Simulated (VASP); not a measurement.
Write the native input for VASP 6.6.1 that does the following.

```
Task                   : single point
Functional             : r2SCAN
Potentials or basis    : VASP PAW PBE potentials, release 64 (Rh_pv)
Cutoff                 : 440 eV
k mesh                 : 1 × 1 × 1
Occupations            : fermi-dirac, width 0.01 eV
Spin                   : collinear spin, ferromagnetic start
Starting moments       : [5.0] μB
Dipole correction      : no
Further INCAR settings : ALGO = Normal; EDIFF = 1e-06; NBANDS = 18; ISYM = 0
```

System: Rh.

```
CELL_PARAMETERS angstrom
14.00000 0.00000 0.00000
0.00000 14.40000 0.00000
0.00000 0.00000 14.80000
ATOMIC_POSITIONS crystal
Rh 0.50000 0.50000 0.50000
```

These files were run (other wordings do the same):

POSCAR

```
Rh
1.0
   14.0000000000      0.0000000000      0.0000000000
    0.0000000000     14.4000000000      0.0000000000
    0.0000000000      0.0000000000     14.8000000000
Rh
1
Direct
    0.5000000000      0.5000000000      0.5000000000
```

INCAR.step1

```
PREC     = Accurate       # precision mode
ENCUT    = 440            # plane-wave cutoff, eV
ISMEAR   = -1             # smearing method
SIGMA    = 0.01           # smearing width, eV
LREAL    = False          # projectors in reciprocal space
LASPH    = True           # aspherical terms in the spheres
NELM     = 200            # most SCF steps
ISPIN    = 2              # spin polarisation
MAGMOM   = 5              # initial moments
LMAXMIX  = 4              # l up to which the mixer works
NBANDS   = 18             # bands
ISYM     = 0            
GGA      = PE             # functional
ALGO     = Normal         # electronic algorithm
EDIFF    = 1E-5           # SCF threshold, eV
LWAVE    = True           # write WAVECAR
LCHARG   = False          # write CHGCAR
GGA_COMPAT= False
```

INCAR.step2

```
PREC     = Accurate       # precision mode
ENCUT    = 440            # plane-wave cutoff, eV
EDIFF    = 1E-6           # SCF threshold, eV
ISMEAR   = -1             # smearing method
SIGMA    = 0.01           # smearing width, eV
LREAL    = False          # projectors in reciprocal space
LASPH    = True           # aspherical terms in the spheres
NELM     = 200            # most SCF steps
ALGO     = Normal         # electronic algorithm
ISIF     = 2              # what is computed and relaxed
LWAVE    = False          # write WAVECAR
LCHARG   = False          # write CHGCAR
ISPIN    = 2              # spin polarisation
MAGMOM   = 5              # initial moments
LORBIT   = 11             # projections on sites
LMAXMIX  = 4              # l up to which the mixer works
METAGGA  = R2SCAN         # meta-GGA
LMIXTAU  = True         
NBANDS   = 18             # bands
ISYM     = 0            
ISTART   = 1            
GGA_COMPAT= False
```

KPOINTS

```
Automatic mesh
0
Gamma
  1 1 1
```

Potentials or basis: VASP PAW PBE potentials, release 64 (Rh_pv).

The run is started by

```console
$ cat potpaw_PBE.64/Rh_pv/POTCAR > POTCAR
$ cp INCAR.step1 INCAR
$ mpirun -np 1 vasp_gam > vasp.out
$ cp INCAR.step2 INCAR
$ mpirun -np 1 vasp_gam > vasp.out
```

Results of the run:

* Pressure: 0.0 GPa
* Band gap on the k mesh: 1.50 eV
* Net moment: 3.00 μB per cell
* Site moments: Rh +2.09 μB
* Valence electrons inside the program's atomic spheres: Rh 13.42

Caveat: the PAW data sets were made with another functional, which shifts forces and pressure a little.

Wall time 18 min on 1 thread of Intel Xeon 8481C (shared host), peak memory 2.9 GiB.
